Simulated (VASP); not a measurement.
Here is a VASP 6.6.1 calculation.

The input INCAR:

```
SYSTEM = Pd
PREC     = Accurate       ! precision mode
ENCUT    = 400            ! plane-wave cutoff, eV
EDIFF    = 1E-8           ! SCF threshold, eV
ISMEAR   = -1             ! smearing method
SIGMA    = 0.03           ! smearing width, eV
LREAL    = .FALSE.        ! projectors in reciprocal space
LASPH    = .TRUE.         ! aspherical terms in the spheres
NELM     = 120            ! most SCF steps
ALGO     = Normal         ! electronic algorithm
ISIF     = 2              ! what is computed and relaxed
LWAVE    = .FALSE.        ! write WAVECAR
LCHARG   = .FALSE.        ! write CHGCAR
GGA      = PE             ! functional
LEFG     = .TRUE.       
NBANDS   = 11             ! bands
GGA_COMPAT= .FALSE.
```

Contents of KPOINTS:

```
regular mesh
0
G
  13 13 13
  0 0 0
```

Contents of POSCAR:

```
Pd
1.0
    2.6394352766      0.0000000000      0.0000000000
    0.0000000000      2.6394352766      0.0000000000
    0.0000000000      0.0000000000      2.5606494632
Pd
1
Direct
    0.0000000000      0.0000000000      0.0000000000
```

Potentials or basis: VASP PAW PBE potentials, release 64 (Pd).

The run is started by

```console
$ cat potpaw_PBE.64/Pd/POTCAR > POTCAR
$ mpirun -np 1 vasp_std > vasp.out
```

Task: Estimate the band gap on the k mesh.

Result: Zero (bands 5 and 6 overlap by 1.79 eV).

Task: Estimate the pressure.

Result: -0.4 GPa.

Stress tensor (GPa, compression positive):
```
-3.31  0.00  0.00
 0.00 -3.31  0.00
 0.00  0.00  5.28
```

Caveat: the stress differs along the axes, from -3 to 5 GPa; without QUAD_EFG the Cq values of the log hold for a quadrupole moment of 1 mb, not for the nuclei.

The VASP run behind this took 18 s of wall time on one MPI rank of Intel Xeon 8481C. The host was shared, so the time is rough.
